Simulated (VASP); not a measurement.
**MgO: single point with PBEsol**

**The experiment to reproduce.**

“Electronic structure of alkaline earth and post-transition metal oxides”, 2009, arxiv:0908.1581 quotes, for a bulk crystal of MgO: band gap 7.83 eV.

The system is MgO.

```
Mg O
1.0
     0.00000    2.10708    2.10708
     2.10708    0.00000    2.10708
     2.10708    2.10708    0.00000
Mg O
1 1
Cartesian
  0.0000 0.0000 0.0000
  2.1071 2.1071 2.1071
```

| Property | Result |
| --- | --- |
| Program | VASP 6.6.1 |
| Task | single point |
| Functional | PBEsol |
| Potentials or basis | VASP PAW PBE potentials, release 64 (Mg, O) |
| Cutoff | 600 eV |
| k mesh | 14 × 14 × 14 |
| Occupations | gaussian, width 0.02 eV |
| Spin | no spin polarisation |

```json
{
 "Pressure": "-0.7 GPa",
 "Band gap on the k mesh": "4.62 eV"
}
```

Levels at points of the mesh, in eV from the valence-band top:
```tsv
k point	band 2	band 3	band 4	band 5	band 6	band 7
(0.00, 0.00, 0.00)	0.00	0.00	0.00	4.62	15.63	15.63
(0.50, 0.00, 0.00)	-4.67	-0.66	-0.66	7.74	12.49	16.16
(0.50, 0.50, 0.00)	-4.14	-1.36	-1.36	8.92	9.86	12.96
```

Wall time 12 s on 1 thread of Intel Xeon 8481C (shared host), peak memory 0.16 GiB.

A measured gap of MgO is 7.83 eV (quoted in “Electronic structure of alkaline earth and post-transition metal oxides”, 2009, arxiv:0908.1581); the calculated 4.62 eV misses it by -3.21 eV. The value is that of PBEsol on a finite k mesh, which can miss the band edges, without temperature or zero-point motion. Semilocal functionals fall short of measured gaps as a rule.

Caveat: the PAW data sets were made with another functional, which shifts forces and pressure a little.
